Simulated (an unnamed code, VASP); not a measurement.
Zr2CrO3: VASP beside the unnamed code

```xyz
6
Lattice="4.6520 0.0000 0.0000 -2.3260 4.0288 0.0000 0.0000 0.0000 3.5697" Properties=species:S:1:pos:R:3 pbc="T T T"
Zr    0.0000    2.6859    0.0000
Zr    2.3260    1.3429    0.0000
Cr    0.0000    0.0000    0.0000
O     2.3260    0.0000    1.7849
O     1.1630    2.0144    1.7849
O    -1.1630    2.0144    1.7849
```

Alike in both runs: task single point; functional PBE; k mesh 6 × 6 × 6; occupations gaussian, width 0.1 eV; collinear spin.

|  | VASP | unnamed code |
| --- | --- | --- |
| version | VASP 6.6.1 | unnamed code |
| potentials or method | VASP PAW PBE potentials, release 64 (Zr_sv, Cr_pv, O), cutoff 600 eV | scalar-relativistic, plane waves, PAW |
| valence electrons in the cell | 54 | 56 |

```tsv
	VASP	unnamed code	unnamed code less VASP
gap on the k mesh at the Fermi level (eV)	none	none	-
net moment per atom (μB)	0.50	0.49	-0.001
size of the moment on the site where the two differ most (μB)	0.20	0.11	-0.091
```

Site moments also hang on the region over which each program counts them. A gap of «none» marks a metal or a gap that the smearing closes. VASP's potentials hold 54 valence electrons a cell and the unnamed code's 56, so a difference there can come from the potentials and not from the codes.

Run times:

- unnamed code: 11 s of wall time on 1 thread of an Arm Neoverse V2, started by `dft run input.yaml --threads 1 --pin off --max-ram 2560MiB --backend cpu --events-out ev --progress --plain --runs-dir out`.

Each time is that of a single run on a shared host, so it is rough. A run may also have computed things that aren't shown. The unnamed code was a development build. These times show the scale of the cost.
